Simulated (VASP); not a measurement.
# Al (C2/m) in VASP: single point with r2SCAN

Aim: the single point of Al with r2SCAN.

Program: VASP 6.6.1. These are calculated values, not measurements. Logs are shortened: lines on timing, memory, paths and dates and some standing lists are left out, and cuts for length are marked.

## Step 1: The cell of the first run

The typed cell holds 6 atoms: a = 4.888 Å, b = 4.881 Å, c = 4.893 Å, α = 80.49°, β = 70.73°, γ = 59.95°.

## Step 2: Single point, r2SCAN

Input file POSCAR:

```
Al
1.0
    2.0001364411     -3.9867473299     -2.0001364411
    3.9879206163     -1.9933736649      1.9877841752
   -2.0029574652     -3.9895683541      2.0029574652
Al
6
Direct
    0.8333333333      0.3333333333      0.5000000000
    0.6666666667      0.6666666667      0.0000000000
    0.5000000000      0.0000000000      0.5000000000
    0.3333333333      0.3333333333      0.0000000000
    0.1666666667      0.6666666667      0.5000000000
    0.0000000000      0.0000000000      0.0000000000
```

Input file INCAR.step1:

```
PREC = Accurate ; ENCUT = 550
ISMEAR = 0 ; SIGMA = 0.1
LREAL = False ; LASPH = True
NELM = 120 ; NBANDS = 18
GGA = PE ; ALGO = Normal
EDIFF = 1E-5 ; LWAVE = True
LCHARG = False ; GGA_COMPAT = False
```

Input file INCAR.step2:

```
PREC = Accurate ; ENCUT = 550
EDIFF = 1E-6 ; ISMEAR = 0
SIGMA = 0.1 ; LREAL = False
LASPH = True ; NELM = 120
ALGO = Normal ; ISIF = 2
LWAVE = False ; LCHARG = False
METAGGA = R2SCAN ; LMIXTAU = True
NBANDS = 18 ; ISTART = 1
GGA_COMPAT = False
```

Input file KPOINTS:

```
Automatic mesh
0
Gamma
  8 8 8
```

Potentials or basis: VASP PAW PBE potentials, release 64 (Al).

On the command line:

```sh
$ cat potpaw_PBE.64/Al/POTCAR > POTCAR
$ cp INCAR.step1 INCAR
$ mpirun -np 1 vasp_std > vasp.out
$ cp INCAR.step2 INCAR
$ mpirun -np 1 vasp_std > vasp.out
```

OUTCAR:

```text
PREC = Accurate
   ENCUT = 550
   EDIFF = 1E-6
   ISMEAR = 0
   LREAL = False
   LASPH = True
   NELM = 120
   ISIF = 2
   METAGGA = R2SCAN
   ISTART = 1

 ion  position               nearest neighbor table
   1  0.833  0.333  0.500-   5 2.82   3 2.82   3 2.82   5 2.82   3 2.82   5 2.82   6 2.82   6 2.82
                             2 2.82   2 2.82   4 2.83   4 2.83
   2  0.667  0.667  0.000-   4 2.82   6 2.82   6 2.82   4 2.82   6 2.82   4 2.82   3 2.82   3 2.82
                             1 2.82   1 2.82   5 2.83   5 2.83
   3  0.500  0.000  0.500-   5 2.82   1 2.82   5 2.82   1 2.82   5 2.82   1 2.82   4 2.82   2 2.82
                             2 2.82   4 2.82   6 2.83   6 2.83
   4  0.333  0.333  0.000-   2 2.82   6 2.82   6 2.82   2 2.82   6 2.82   2 2.82   3 2.82   3 2.82
                             5 2.82   5 2.82   1 2.83   1 2.83
   5  0.167  0.667  0.500-   1 2.82   3 2.82   3 2.82   1 2.82   3 2.82   1 2.82   6 2.82   6 2.82
                             4 2.82   4 2.82   2 2.83   2 2.83
   6  0.000  0.000  0.000-   2 2.82   4 2.82   4 2.82   2 2.82   2 2.82   4 2.82   1 2.82   5 2.82
                             1 2.82   5 2.82   3 2.83   3 2.83
[... 9 lines left out ...]
 A1 = (   1.9877841752,   1.9933736650,   3.9879206163)
 A2 = (  -3.9879206163,   1.9933736649,  -1.9877841752)
 A3 = (  -2.0029574652,  -3.9895683541,   2.0029574652)

Analysis of symmetry for initial positions (statically):
=====================================================================
 Subroutine PRICEL returns following result:

  LATTYP: Found a base centered monoclinic cell.
 ALAT       =     4.8882763683
 B/A-ratio  =     0.5762714792
 C/A-ratio  =     0.5790620222
 COS(beta)  =    -0.5782474025

  Lattice vectors:

 A1 = (  -1.9960190195,   1.9933736653,   0.0041174220)
 A2 = (  -0.0041174228,   1.9933736658,   1.9960190191)
 A3 = (   2.0015469537,   0.0014105115,  -2.0015469532)

   6 primitive cells build up your supercell.

 Routine SETGRP: Setting up the symmetry group for a
 base centered monoclinic supercell.

 Subroutine GETGRP returns: Found  4 space group operations
 (whereof  4 operations were pure point group operations)
 out of a pool of  4 trial point group operations.

The static configuration has the point symmetry C_2h.

Analysis of symmetry for dynamics (positions and initial velocities):
=====================================================================
 Subroutine PRICEL returns following result:

  LATTYP: Found a base centered monoclinic cell.
 ALAT       =     4.8882763683
 B/A-ratio  =     0.5762714792
 C/A-ratio  =     0.5790620222
 COS(beta)  =    -0.5782474025

  Lattice vectors:

[... 118 lines left out ...]
   ISYM   =      2    0-nonsym 1-usesym 2-fastsym
   POTIM  = 0.5000    time-step for ionic-motion
   TEBEG  =    0.0;   TEEND  =   0.0 temperature during run
   PSTRESS=    0.0 pullay stress
   NELECT =      18.0000    total number of electrons
   NUPDOWN=      -1.0000    fix difference up-down
   EMIN   =  10.00;   EMAX   =-10.00  energy-range for DOS
   EFERMI =   0.00;   METHOD = LEGACY
   ISMEAR =     0;   SIGMA  =   0.10  broadening in eV -4-tet -1-fermi 0-gaus
   EFERMI_NEDOS =   21; number of points for ismear=-14 and -15
   IALGO  =     38    algorithm
   IMIX   =      4    mixing-type and parameters
     AMIX     =   0.40;   BMIX     =  1.00
     AMIX_MAG =   1.60;   BMIX_MAG =  1.00
  volume/ion in A,a.u.               =      15.90       107.30
  Fermi-wavevector in a.u.,A,eV,Ry     =   0.938959  1.774375 11.995494  0.881644
  Thomas-Fermi vector in A             =   2.066223
   LORBIT       =      0    0 simple, 1 ext, 2 COOP (PROOUT), +10 PAW based schemes
   METAGGA = R2SCAN    functional components
   LHFCALC =     F    Hartree Fock is set to
   AEXX    =    0.0000 exact exchange contribution
   IVDW    =     0    specifies the selected vdW correction
   LEPSILON=     F    determine dielectric tensor
   LRPA    =     F    only Hartree local field effects (RPA)
 non-spin polarized calculation
 Gauss-broadening in eV      SIGMA  =   0.10
  energy-cutoff  :      550.00
  volume of cell :       95.40
 maximum number of plane-waves:      2818
 NGX is ok and might be reduce to    40

 number of electron      18.0000000 magnetization

 Free energy of the ion-electron system (eV)
  ---------------------------------------------------
  ext. energy  EPLUGINS =         0.00000000
  ---------------------------------------------------
  free energy    TOTEN  =       -40.43084738 eV

  energy without entropy =      -40.42062285  energy(sigma->0) =      -40.42573511

 E-fermi :   8.4394     XC(G=0): -11.0451

 val. band max:        8.4368592457   @ k =   0.3750   0.0000   0.2500
 cond. band min:       8.4832015529   @ k =  -0.3750  -0.0000   0.3750
 fundamental gap:      0.0463423072
 Fermi energy:         8.4393547054

 k-point     1 :       0.0000    0.0000    0.0000
  band No.  band energies     occupation
      1      -3.6960      2.00000
      2       3.2356      2.00000
      3       3.7839      2.00000
      4       4.8112      2.00000
      5       4.8112      2.00000
      6       5.2839      2.00000
[... 481 lines left out ...]
      5       3.8976      2.00000
      6       4.1940      2.00000
[... 10 lines left out ...]
     17      14.4653      0.00000
     18      15.1835      0.00000

 [... further k-points ...]

------------------------ aborting loop because EDIFF is reached ----------------------------------------

  FORCE on cell =-STRESS in cart. coord.  units (eV):
  Direction    XX          YY          ZZ          XY          YZ          ZX
  --------------------------------------------------------------------------------------
  -------------------------------------------------------------------------------------
  Total       -0.2054716     -0.1365653     -0.2054716      0.0212633     -0.0212633     -0.0684301
  in kB       -3.4506844     -2.2934737     -3.4506844      0.3570959     -0.3570960     -1.1492140
  external PRESSURE =      -3.0649475 kB  Pullay stress =       0.0000000 kB

 VOLUME and BASIS-vectors are now :
 -----------------------------------------------------------------------------
  energy-cutoff  :      550.00
  volume of cell :       95.40
      direct lattice vectors                 reciprocal lattice vectors
     2.000136441 -3.986747330 -2.000136441     0.041275458 -0.125459548 -0.208619735
     3.987920616 -1.993373665  1.987784175     0.167344277  0.000000000  0.167344277
    -2.002957465 -3.989568354  2.002957465    -0.124859246 -0.125282847  0.124859246

 POSITION                                       TOTAL-FORCE (eV/Angst)
 -----------------------------------------------------------------------------------
      1.99461     -5.98153     -0.00271         0.000000     -0.000000      0.000000
      3.99204     -3.98675     -0.00823        -0.000000      0.000000      0.000000
     -0.00141     -3.98816      0.00141        -0.000000      0.000000     -0.000000
      1.99602     -1.99337     -0.00412        -0.000000     -0.000000      0.000000
      1.99049     -3.98816      1.99331        -0.000000     -0.000000     -0.000000
      0.00000      0.00000      0.00000         0.000000     -0.000000      0.000000
 -----------------------------------------------------------------------------------
    total drift:                               -0.000000     -0.000000      0.000000

  FREE ENERGIE OF THE ION-ELECTRON SYSTEM (eV)
  ---------------------------------------------------
  free  energy   TOTEN  =       -40.4308473775 eV

  energy  without entropy=      -40.4206228477  energy(sigma->0) =      -40.42573511
```

OSZICAR.step1:

```text
N       E                     dE             d eps       ncg     rms          rms(c)
DAV:   1     0.158840572942E+02    0.15884E+02   -0.64095E+03  5400   0.822E+02
DAV:   2    -0.213166879263E+02   -0.37201E+02   -0.34973E+02  7040   0.111E+02
DAV:   3    -0.225711923672E+02   -0.12545E+01   -0.12339E+01  6878   0.167E+01
DAV:   4    -0.225810719837E+02   -0.98796E-02   -0.98740E-02  6684   0.181E+00
DAV:   5    -0.225811790959E+02   -0.10711E-03   -0.10711E-03  6776   0.198E-01    0.336E+00
DAV:   6    -0.225001073839E+02    0.81072E-01   -0.81283E-03  6396   0.496E-01    0.195E+00
DAV:   7    -0.224412460058E+02    0.58861E-01   -0.22885E-02  5866   0.775E-01    0.315E-01
DAV:   8    -0.224410110366E+02    0.23497E-03   -0.25621E-04  7308   0.938E-02    0.338E-02
DAV:   9    -0.224409997557E+02    0.11281E-04   -0.68296E-06  4166   0.133E-02    0.375E-03
DAV:  10    -0.224409967736E+02    0.29821E-05   -0.34212E-07  3410   0.394E-03
   1 F= -.22440997E+02 E0= -.22434597E+02  d E =-.127995E-01
```

Wall time 31 min (1 thread of Oxide Virtual Turin-like, shared host); peak memory 0.34 GiB.

What came out:

```
Free energy            : -40.4308 eV
Pressure               : -0.3 GPa
Band gap on the k mesh : zero (bands 9 and 10 overlap by 4.61 eV)
```

Stress tensor (GPa, compression positive):
```
-0.35  0.04 -0.11
 0.04 -0.23 -0.04
-0.11 -0.04 -0.35
```

Levels at points of the mesh, in eV from the Fermi level:
```tsv
k point	band 6	band 7	band 8	band 9	band 10	band 11	band 12	band 13
(0.00, 0.00, 0.00)	-3.16	-3.16	-2.61	-2.61	-1.26	-1.26	0.58	0.58
(0.50, 0.00, 0.00)	-5.01	-0.84	-0.84	-0.51	-0.51	3.01	3.01	3.93
(0.00, 0.50, 0.00)	-3.16	-3.16	-2.63	-2.63	-1.68	3.11	3.11	4.20
(0.00, 0.00, 0.50)	-3.47	-1.93	-1.93	-1.93	-1.93	1.55	1.55	1.55
(0.50, 0.00, 0.50)	-4.58	-3.29	-1.71	1.73	1.73	3.27	3.27	3.47
(0.00, 0.50, 0.50)	-5.52	-0.90	-0.90	2.60	2.60	2.60	2.60	3.98
```

Caveat: the PAW data sets were made with another functional, which shifts forces and pressure a little.

The gap in the log of VASP goes by the Fermi energy; the results here count the filled bands.